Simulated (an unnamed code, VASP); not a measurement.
One calculation of TePb, two programs

```
CELL_PARAMETERS angstrom
0.00000 3.20248 3.27438
3.20248 0.00000 3.27438
3.20248 3.20248 0.00000
ATOMIC_POSITIONS crystal
Pb 0.00000 0.00000 0.00000
Te 0.50000 0.50000 0.50000
```

Change from the starting cell: epitaxial_xy strain -2.0%.

Alike in both runs: task single point; functional r2SCAN; k mesh 8 × 8 × 8; no spin polarisation.

|  | VASP | unnamed code |
| --- | --- | --- |
| version | VASP 6.6.1 | unnamed code |
| potentials or method | VASP PAW PBE potentials, release 64 (Pb_d, Te) | plane waves, PAW |
| plane-wave cutoff (eV) | 550 | 500 |
| occupations | gaussian, width 0.01 eV | fixed |
| valence electrons in the cell | 20 | 30 |

```tsv
	VASP	unnamed code	unnamed code less VASP
gap on the k mesh at the Fermi level (eV)	0.98	0.97	-0.004
pressure (GPa)	1.8	1.8	0.00
traceless stress, the component that is largest in VASP (GPa)	-1.82	-1.82	+0.004
```

VASP's potentials were made for PBE, not for r2SCAN. VASP's potentials hold 20 valence electrons a cell and the unnamed code's 30, so a difference there can come from the potentials and not from the codes.

Neither program's run includes spin-orbit coupling.

Run times:

|  | VASP | unnamed code |
| --- | --- | --- |
| wall time | not given | 5.6 s |
| run on | 1 core | 2 threads |
| processor | Intel Xeon 8259CL | AMD EPYC 7R13 (Zen 3) |
| launch command | `mpirun -np 1 vasp_std > vasp.out` | `dft run input.yaml --threads 2 --pin off --max-ram 29491MiB --backend cpu --events-out ev --progress --plain --runs-dir out` |

Each run was timed once on a shared host, so it is rough. A run may also have computed things that aren't shown. The unnamed code was a development build.
